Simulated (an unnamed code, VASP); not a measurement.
**One calculation of SnSe, two programs**

POSCAR

```
SnSe
1.0
    4.6057085383      0.0000000000      0.0000000000
    0.0000000000      4.3276011263      0.0000000000
    0.0000000000      0.0000000000     28.9676653036
Sn Se
2 2
Direct
    0.1021354882      0.0000000000      0.3772373917
    0.6021354882      0.5000000000      0.2786663479
    0.4978645118      0.5000000000      0.3700168411
   -0.0021354882      0.0000000000      0.2858868985
```

INCAR.step1

```
ALGO = Normal
DIPOL = 0.5 0.5 0.328
EDIFF = 1E-5
ENCUT = 440
GGA = PE
GGA_COMPAT = False
IDIPOL = 3
ISMEAR = 0
LASPH = True
LCHARG = False
LDIPOL = True
LREAL = False
LWAVE = True
NBANDS = 28
NELM = 120
NELMDL = -8
PREC = Accurate
SIGMA = 0.01
```

INCAR.step2

```
ALGO = Normal
DIPOL = 0.5 0.5 0.328
EDIFF = 1E-6
ENCUT = 440
GGA_COMPAT = False
IDIPOL = 3
ISIF = 2
ISMEAR = 0
ISTART = 1
LASPH = True
LCHARG = False
LDIPOL = True
LMIXTAU = True
LREAL = False
LWAVE = False
METAGGA = R2SCAN
NBANDS = 28
NELM = 120
PREC = Accurate
SIGMA = 0.01
```

Contents of KPOINTS:

```
k-points
0
Gamma
  6 6 1
```

Input for the unnamed code:

```yaml
crystal:
  lattice:
    - [4.6057085383, 0.0, 0.0]
    - [0.0, 4.3276011263, 0.0]
    - [0.0, 0.0, 28.9676653036]
  atoms:
    - { symbol: Sn, position: [0.1021354882, 0.0, 0.3772373917] }
    - { symbol: Se, position: [0.4978645118, 0.5, 0.3700168411] }
    - { symbol: Sn, position: [0.6021354882, 0.5, 0.2786663479] }
    - { symbol: Se, position: [-0.0021354882, 0.0, 0.2858868985] }
  periodic: [true, true, false]
kpoints:
  mp_grid: { grid: [6, 6, 1] }
  band_path:
    path:
      - [0.0, 0.0, 0.0]
      - [0.5, 0.0, 0.0]
      - [0.5, 0.5, 0.0]
      - [0.0, 0.5, 0.0]
      - [0.4, 0.0, 0.0]
      - [0.382812, 0.0, 0.0]
      - [0.395833, 0.0, 0.0]
    npoints: 1
hamiltonian:
  xc: r2scan
scf:
  occupations: { method: fixed }
  n_extra_bands: 5
output:
  forces: true
  stress: true
  eigenvalues: true
```

Change from the starting cell: uniaxial_y strain +4.0%.

Alike in both runs: task single point; functional r2SCAN; k mesh 6 × 6 × 1; no spin polarisation.

|  | VASP | unnamed code |
| --- | --- | --- |
| version | VASP 6.6.1 | unnamed code |
| potentials or method | VASP PAW PBE potentials, release 64 (Sn_d, Se) | plane waves, PAW |
| plane-wave cutoff (eV) | 440 | 500 |
| occupations | gaussian, width 0.01 eV | fixed |
| valence electrons in the cell | 40 | 60 |

VASP gave:

- gap on the k mesh at the Fermi level (eV): 1.86
- rms of the force components (eV/Å): 0.009

Problem. Estimate the unnamed code's values.

Solution. gap on the k mesh at the Fermi level (eV): 1.87; rms of the force components (eV/Å): 0.000.

VASP's potentials were made for PBE, not for r2SCAN. VASP's potentials hold 40 valence electrons a cell and the unnamed code's 60, so a difference there can come from the potentials and not from the codes.

Cost of the runs:

- unnamed code: 29 s of wall time on 2 threads of an AMD EPYC 7R13 (Zen 3), started by `dft run input.yaml --threads 2 --pin off --max-ram 20275MiB --backend cpu --events-out ev --progress --plain --runs-dir out`.

Each time is that of a single run on a shared host, so it is rough. A run may also have computed things that aren't shown. The unnamed code was a development build.
